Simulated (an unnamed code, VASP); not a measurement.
InAs: VASP beside the unnamed code

```
In As
1.0
     0.00000    3.05356    3.05356
     3.05356    0.00000    3.05356
     3.05356    3.05356    0.00000
In As
1 1
Direct
  0.25000 0.25000 0.25000
  0.00000 0.00000 0.00000
```

Alike in both runs: task relaxation of cell and atoms; functional LDA; k mesh 10 × 10 × 10; occupations gaussian, width 0.1 eV; no spin polarisation.

```csv
,VASP,unnamed code
version,VASP 6.6.1,unnamed code
potentials or method,"VASP PAW LDA potentials, release 64 (In_d, As), cutoff 600 eV","scalar-relativistic, plane waves, PAW"
valence electrons in the cell,18,28
```

```tsv
	VASP	unnamed code	unnamed code less VASP
gap on the k mesh at the Fermi level, each at its own relaxed structure (eV)	none	none	-
relaxed volume (Å³/atom)	27.44	27.35	-0.087
relaxed cell length with the largest relative difference (Å)	4.266	4.261	-0.0045
```

LDA's correlation is that of Perdew and Zunger in VASP and of Perdew and Wang (1992) in the unnamed code. A gap of «none» marks a metal or a gap that the smearing closes. VASP's potentials hold 18 valence electrons a cell and the unnamed code's 28, so a difference there can come from the potentials and not from the codes.

Cost of the runs:

- unnamed code: 6.3 s of wall time on 4 threads of an Intel Xeon 6975P-C (Granite Rapids), started by `dft run input.yaml --threads 4 --pin off --max-ram 10240MiB --backend cpu --events-out ev --progress --plain --runs-dir out`.

Each run was timed once on a host shared with other jobs, which can slow it. The unnamed code's time covers its whole relaxation, of 5 steps. The unnamed code was a development build.
